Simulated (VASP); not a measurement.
# Ag (a cell with a defect) in VASP: single point with PBE

Aim: the single point of Ag (a cell with a defect) with PBE.

All numbers are computed with VASP 6.6.1; they aren't measurements. Logs are shortened: lines on timing, memory, paths and dates and some standing lists are left out, and cuts for length are marked.

**1. The cell of the first run**

The cell holds a defect, 15 atoms: a = 7.311 Å, b = 7.311 Å, c = 7.311 Å, α = 109.47°, β = 109.47°, γ = 109.47°.

**2. Single point, PBE**

Contents of INCAR:

```
ALGO = Normal ; EDIFF = 1E-6
ENCUT = 400 ; GGA = PE
GGA_COMPAT = False ; ISIF = 2
ISMEAR = -1 ; LASPH = True
LCHARG = True ; LELF = True
LREAL = False ; LVHAR = True
LWAVE = False ; NBANDS = 96
NELM = 120 ; PREC = Accurate
SIGMA = 1.0
```

Contents of KPOINTS:

```
k-points
0
Gamma
  3 3 3
```

Contents of POSCAR:

```
Ag
1.0
   -4.2207197400      4.2207197400      4.2207197400
    4.2207197400     -4.2207197400      4.2207197400
    4.2207197400      4.2207197400     -4.2207197400
Ag
15
Direct
    0.1899537400      0.3798998983      0.1896291508
   -0.0175717661      0.2449589321      0.7275772117
    0.0086319401      0.5014117568      0.4922026640
    0.0023196281      0.7469279398      0.2485782200
    0.2368817551     -0.0010783706      0.7617717352
    0.2637733772      0.2450050142      0.5165893815
    0.2496959203      0.7469519879      0.0009584858
    0.4910530970     -0.0191704271      0.4893498330
    0.5170266292      0.2449299086      0.2620988997
    0.4932082982      0.5015572297      0.0080549058
    0.4977816888      0.7467795054      0.7440539039
    0.7630863214     -0.0007412243      0.2356235574
    0.7280875512      0.2449961295     -0.0192811902
    0.7596139278      0.5182516572      0.7582165358
    0.7456610943      0.7470516154      0.4969441539
```

Potentials or basis: VASP PAW PBE potentials, release 64 (Ag).

The run is started by

```bash
$ cat potpaw_PBE.64/Ag/POTCAR > POTCAR
$ mpirun -np 1 vasp_std > vasp.out
```

OUTCAR:

```text
EDIFF = 1E-6
   ENCUT = 400
   GGA = PE
   ISIF = 2
   ISMEAR = -1
   LASPH = True
   LREAL = False
   NELM = 120
   PREC = Accurate

 ion  position               nearest neighbor table
   1  0.190  0.380  0.190-   6 2.84  13 2.84   9 2.84   2 2.84   3 2.98  10 2.98  11 3.37   4 3.37
                             7 3.37  15 3.37   8 3.59
   2  0.982  0.245  0.728-   1 2.84   8 2.94   3 2.94  12 2.94   6 2.95  14 2.97  15 2.98   5 3.00
                             7 3.00  13 3.03  10 3.05
   3  0.009  0.501  0.492-   4 2.92  11 2.92   9 2.94   2 2.94   1 2.98   5 2.98  12 3.00  15 3.04
                             7 3.04  13 3.06   6 3.06  14 3.08
   4  0.002  0.747  0.249-   8 2.92   3 2.92  14 2.93  12 2.94   7 2.95   6 2.98  13 3.00  15 3.01
                            10 3.04   5 3.07   1 3.37
   5  0.237  0.999  0.762-   7 2.93  15 2.94  13 2.94   6 2.94   3 2.98   9 3.00   2 3.00  10 3.00
                            11 3.07   4 3.07   8 3.15
   6  0.264  0.245  0.517-   1 2.84  10 2.94   8 2.94   5 2.94   2 2.95  14 2.97   4 2.98  12 3.00
                            11 3.00   9 3.03   3 3.06
   7  0.250  0.747  0.001-   8 2.92  10 2.92  14 2.93   5 2.93   4 2.95   9 2.98   2 3.00  11 3.01
                             3 3.04  12 3.07   1 3.37
   8  0.491  0.981  0.489-  15 2.92   7 2.92   4 2.92  11 2.92   9 2.94   2 2.94  13 2.94   6 2.94
                            12 3.14   5 3.15  14 3.21   1 3.59
   9  0.517  0.245  0.262-   1 2.84   8 2.94   3 2.94  12 2.94  13 2.95  14 2.97   7 2.98   5 3.00
                            15 3.00   6 3.03  10 3.05
  10  0.493  0.502  0.008-  15 2.92   7 2.92  13 2.94   6 2.94  12 2.98   1 2.98   5 3.00   4 3.04
                            11 3.04   9 3.05   2 3.05  14 3.08
  11  0.498  0.747  0.744-   8 2.92   3 2.92  14 2.93  12 2.94  15 2.95  13 2.98   6 3.00   7 3.01
                            10 3.04   5 3.07   1 3.37
  12  0.763  0.999  0.236-   4 2.94  11 2.94   9 2.94   2 2.94  10 2.98  13 3.00   6 3.00   3 3.00
                             7 3.07  15 3.07   8 3.14
  13  0.728  0.245  0.981-   1 2.84   8 2.94  10 2.94   5 2.94   9 2.95  14 2.97  11 2.98  12 3.00
                             4 3.00   2 3.03   3 3.06
  14  0.760  0.518  0.758-  15 2.93   7 2.93   4 2.93  11 2.93  13 2.97   6 2.97   2 2.97   9 2.97
                             3 3.08  10 3.08   8 3.21
  15  0.746  0.747  0.497-   8 2.92  10 2.92  14 2.93   5 2.94  11 2.95   2 2.98   9 3.00   4 3.01
                             3 3.04  12 3.07   1 3.37

  LATTYP: Found a body centered cubic cell.
 ALAT       =     8.4414394800

  Lattice vectors:

 A1 = (  -4.2207197400,   4.2207197400,   4.2207197400)
 A2 = (   4.2207197400,  -4.2207197400,   4.2207197400)
 A3 = (   4.2207197400,   4.2207197400,  -4.2207197400)

Analysis of symmetry for initial positions (statically):
=====================================================================
 Subroutine PRICEL returns:
 Original cell was already a primitive cell.

 Routine SETGRP: Setting up the symmetry group for a
 body centered cubic supercell.

 Subroutine GETGRP returns: Found  1 space group operations
 (whereof  1 operations were pure point group operations)
 out of a pool of 48 trial point group operations.

The static configuration has the point symmetry C_1 .

Analysis of symmetry for dynamics (positions and initial velocities):
=====================================================================
 Subroutine PRICEL returns:
 Original cell was already a primitive cell.

 Routine SETGRP: Setting up the symmetry group for a
 body centered cubic supercell.

 Subroutine GETGRP returns: Found  1 space group operations
 (whereof  1 operations were pure point group operations)
 out of a pool of 48 trial point group operations.

The dynamic configuration has the point symmetry C_1 .

 Subroutine INISYM returns: Found  1 space group operations
 (whereof  1 operations are pure point group operations),
 and found     1 'primitive' translations

----------------------------------------------------------------------------------------

                                     Primitive cell

  volume of cell :     300.7596

  direct lattice vectors                    reciprocal lattice vectors
    -4.220719740  4.220719740  4.220719740     0.000000000  0.118463208  0.118463208
     4.220719740 -4.220719740  4.220719740     0.118463208  0.000000000  0.118463208
     4.220719740  4.220719740 -4.220719740     0.118463208  0.118463208  0.000000000

  length of vectors
     7.310501034  7.310501034  7.310501034     0.167532275  0.167532275  0.167532275

  position of ions in fractional coordinates (direct lattice)
     0.189953740  0.379899898  0.189629151
     0.982428234  0.244958932  0.727577212
     0.008631940  0.501411757  0.492202664
     0.002319628  0.746927940  0.248578220
     0.236881755  0.998921629  0.761771735
     0.263773377  0.245005014  0.516589381
     0.249695920  0.746951988  0.000958486
     0.491053097  0.980829573  0.489349833
     0.517026629  0.244929909  0.262098900
     0.493208298  0.501557230  0.008054906
     0.497781689  0.746779505  0.744053904
     0.763086321  0.999258776  0.235623557
     0.728087551  0.244996130  0.980718810
     0.759613928  0.518251657  0.758216536
     0.745661094  0.747051615  0.496944154

  ion indices of the primitive-cell ions
   primitive index   ion index
                 1           1
                 2           2
                 3           3
                 4           4
                 5           5
                 6           6
                 7           7
                 8           8
                 9           9
                10          10
                11          11
                12          12
                13          13
                14          14
                15          15

----------------------------------------------------------------------------------------

 KPOINTS: k-points

Automatic generation of k-mesh.
 Grid dimensions read from file:
 generate k-points for:    3    3    3

 Generating k-lattice:

  Cartesian coordinates                     Fractional coordinates (reciprocal lattice)
     0.000000000  0.039487736  0.039487736     0.333333333  0.000000000  0.000000000
     0.039487736  0.000000000  0.039487736     0.000000000  0.333333333  0.000000000
     0.039487736  0.039487736  0.000000000     0.000000000  0.000000000  0.333333333

  Length of vectors
     0.055844092  0.055844092  0.055844092

  Shift w.r.t. Gamma in fractional coordinates (k-lattice)
     0.000000000  0.000000000  0.000000000

 Subroutine IBZKPT returns following result:
 ===========================================

 Found     14 irreducible k-points:

 Following reciprocal coordinates:
            Coordinates               Weight
  0.000000  0.000000  0.000000      1.000000
  0.333333  0.000000  0.000000      2.000000
  0.000000  0.333333  0.000000      2.000000
  0.000000  0.000000  0.333333      2.000000
  0.333333  0.000000 -0.333333      2.000000
  0.333333 -0.333333  0.000000      2.000000
  0.000000  0.333333 -0.333333      2.000000
  0.333333  0.333333  0.000000      2.000000
  0.000000  0.333333  0.333333      2.000000
  0.333333  0.000000  0.333333      2.000000
 -0.333333 -0.333333 -0.333333      2.000000
 -0.333333  0.333333  0.333333      2.000000
  0.333333 -0.333333  0.333333      2.000000
  0.333333  0.333333 -0.333333      2.000000
   k-points           NKPTS =     14   k-points in BZ     NKDIM =     14   number of bands    NBANDS=     96
   number of dos      NEDOS =    301   number of ions     NIONS =     15
   total plane-waves  NPLWV = 110592
   dimension x,y,z NGX =    48 NGY =   48 NGZ =   48
   dimension x,y,z NGXF=    96 NGYF=   96 NGZF=   96
   ions per type =              15
   NGX,Y,Z   is equivalent  to a cutoff of  10.92, 10.92, 10.92 a.u.
   NGXF,Y,Z  is equivalent  to a cutoff of  21.83, 21.83, 21.83 a.u.
 SYSTEM =  unknown system
   PREC   = accura    normal or accurate (medium, high low for compatibility)
   ISTART =      0    job   : 0-new  1-cont  2-samecut
   ICHARG =      2    charge: 1-file 2-atom 10-const
   ISPIN  =      1    spin polarized calculation?
   LNONCOLLINEAR =      F non collinear calculations
   LSORBIT =      F    spin-orbit coupling
   LASPH  =      T    aspherical Exc in radial PAW
   ENCUT  =  400.0 eV  29.40 Ry    5.42 a.u.  11.92 11.92 11.92*2*pi/ulx,y,z
   NELM   =    120;   NELMIN=  2; NELMDL= -5     # of ELM steps
   EDIFF  = 0.1E-05   stopping-criterion for ELM
   LREAL  =      F    real-space projection
   EDIFFG = 0.1E-04   stopping-criterion for IOM
   NSW    =      0    number of steps for IOM
   IBRION =     -1    ionic relax: 0-MD 1-quasi-New 2-CG
   NFREE  =      0    steps in history (QN), initial steepest desc. (CG)
   ISIF   =      2    stress and relaxation
   ISYM   =      2    0-nonsym 1-usesym 2-fastsym
   POTIM  = 0.5000    time-step for ionic-motion
   TEBEG  =    0.0;   TEEND  =   0.0 temperature during run
   PSTRESS=    0.0 pullay stress
   NELECT =     165.0000    total number of electrons
   NUPDOWN=      -1.0000    fix difference up-down
   EMIN   =  10.00;   EMAX   =-10.00  energy-range for DOS
   EFERMI =   0.00;   METHOD = LEGACY
   ISMEAR =    -1;   SIGMA  =   1.00  broadening in eV -4-tet -1-fermi 0-gaus
   EFERMI_NEDOS =   21; number of points for ismear=-14 and -15
   IALGO  =     38    algorithm
   IMIX   =      4    mixing-type and parameters
     AMIX     =   0.40;   BMIX     =  1.00
     AMIX_MAG =   1.60;   BMIX_MAG =  1.00
  volume/ion in A,a.u.               =      20.05       135.31
  Fermi-wavevector in a.u.,A,eV,Ry     =   1.340179  2.532572 24.437166  1.796081
  Thomas-Fermi vector in A             =   2.468513
   LORBIT       =      0    0 simple, 1 ext, 2 COOP (PROOUT), +10 PAW based schemes
   GGA     = PE    functional components
   LHFCALC =     F    Hartree Fock is set to
   AEXX    =    0.0000 exact exchange contribution
   IVDW    =     0    specifies the selected vdW correction
   LEPSILON=     F    determine dielectric tensor
   LRPA    =     F    only Hartree local field effects (RPA)
 non-spin polarized calculation
  energy-cutoff  :      400.00
  volume of cell :      300.76
 maximum number of plane-waves:      5480
   NGX = 23   NGY = 23   NGZ = 23

 number of electron     165.0000007 magnetization

 Free energy of the ion-electron system (eV)
  ---------------------------------------------------
  ext. energy  EPLUGINS =         0.00000000
  ---------------------------------------------------
  free energy    TOTEN  =       -48.47900111 eV

  energy without entropy =      -25.82009251  energy(sigma->0) =      -37.14954681

 E-fermi :   6.6951     XC(G=0): -11.2566

 val. band max:        6.4469700536   @ k =   0.3333   0.3333  -0.3333
 cond. band min:       6.8884714243   @ k =   0.0000   0.0000   0.0000
 fundamental gap:      0.4415013707
 Fermi energy:         6.6950963782

 k-point     1 :       0.0000    0.0000    0.0000
  band No.  band energies     occupation
      1      -0.4166      1.99837
      2       0.5059      1.99591
      3       0.5867      1.99556
      4       0.6527      1.99526
      5       0.6551      1.99525
      6       0.6801      1.99513
[... 86 lines left out ...]
     93      12.2748      0.00752
     94      12.6280      0.00529

 k-point     2 :       0.3333    0.0000    0.0000
  band No.  band energies     occupation
      1       0.0701      1.99735
      2       0.6815      1.99512
      3       0.7540      1.99476
      4       0.7809      1.99461
      5       0.7976      1.99452
      6       0.8188      1.99441
[... 1250 lines left out ...]
     93      10.4927      0.04387
     94      10.6409      0.03794
 [bands above 94 left out]

------------------------ aborting loop because EDIFF is reached ----------------------------------------

  FORCE on cell =-STRESS in cart. coord.  units (eV):
  Direction    XX          YY          ZZ          XY          YZ          ZX
  --------------------------------------------------------------------------------------
  -------------------------------------------------------------------------------------
  Total       -3.4243317     -0.8892330     -3.4259156     -0.0017876      0.0014244     -0.1621614
  in kB      -18.2417655     -4.7370353    -18.2502032     -0.0095228      0.0075879     -0.8638501
  external PRESSURE =     -13.7430014 kB  Pullay stress =       0.0000000 kB

 VOLUME and BASIS-vectors are now :
 -----------------------------------------------------------------------------
  energy-cutoff  :      400.00
  volume of cell :      300.76
      direct lattice vectors                 reciprocal lattice vectors
    -4.220719740  4.220719740  4.220719740     0.000000000  0.118463208  0.118463208
     4.220719740 -4.220719740  4.220719740     0.118463208  0.000000000  0.118463208
     4.220719740  4.220719740 -4.220719740     0.118463208  0.118463208  0.000000000

 POSITION                                       TOTAL-FORCE (eV/Angst)
 -----------------------------------------------------------------------------------
      1.60208     -0.00134      1.60482         0.285211     -0.000213      0.292166
     -0.04175      6.18355      2.10956        -0.018917      0.033274     -0.033388
      4.15733     -0.00244      0.07530         0.021228      0.001522     -0.048984
      4.19196     -2.09360      2.11318        -0.023898      0.011063     -0.023575
      6.43158     -0.00113      2.00075        -0.022321     -0.001428     -0.002860
      2.10116      2.25960     -0.03297        -0.035887     -0.037666     -0.018827
      2.10282     -2.09473      4.20253        -0.023691      0.012952     -0.024573
      4.13262     -0.00180      4.14700        -0.005217     -0.000240     -0.010885
     -0.04220      2.25469      2.10976        -0.017047     -0.034219     -0.034683
      0.06924     -0.00124      4.16463        -0.048725     -0.000701      0.024879
      4.19139      2.08949      2.11250        -0.023584     -0.010649     -0.022987
      1.99132     -0.00232      6.44386        -0.004294      0.001433     -0.022756
      2.10035      6.17833     -0.03223        -0.034801      0.038393     -0.019570
      2.18150      4.21894      2.19329        -0.024127     -0.000339     -0.029598
      2.10333      2.09159      4.20286        -0.023930     -0.013182     -0.024358
 -----------------------------------------------------------------------------------
    total drift:                                0.000094      0.000062      0.000037

  FREE ENERGIE OF THE ION-ELECTRON SYSTEM (eV)
  ---------------------------------------------------
  free  energy   TOTEN  =       -48.4790011139 eV

  energy  without entropy=      -25.8200925080  energy(sigma->0) =      -37.14954681
```

Run time: 5.3 min. Hardware: 1 thread of Oxide Virtual Turin-like, shared host; peak memory 0.39 GiB.

Results:

```yaml
Free_energy: -48.4790 eV
Pressure: -1.4 GPa
Largest_force: 0.408 eV/Å
Band_gap_on_the_k_mesh: zero (an odd number of electrons rules out a gap without spin polarisation)
```

Forces in eV/Å, atoms in the order of the input:
```
Ag   0.285  0.000  0.292
Ag  -0.019  0.033 -0.033
Ag   0.021  0.002 -0.049
Ag  -0.024  0.011 -0.024
Ag  -0.022 -0.001 -0.003
Ag  -0.036 -0.038 -0.019
Ag  -0.024  0.013 -0.025
Ag  -0.005  0.000 -0.011
Ag  -0.017 -0.034 -0.035
Ag  -0.049 -0.001  0.025
Ag  -0.024 -0.011 -0.023
Ag  -0.004  0.001 -0.023
Ag  -0.035  0.038 -0.020
Ag  -0.024  0.000 -0.030
Ag  -0.024 -0.013 -0.024
```

Levels at points of the mesh, in eV from the Fermi level:
```tsv
k point	band 79	band 80	band 81	band 82	band 83	band 84	band 85	band 86	band 87	band 88
(0.00, 0.00, 0.00)	-1.14	-1.12	-1.12	-0.98	-0.93	-0.78	-0.77	-0.74	-0.73	0.19
```

Caveat: so wide a smearing shifts energies and pressures.

The gap in the log of VASP goes by the Fermi energy; the results here count the filled bands.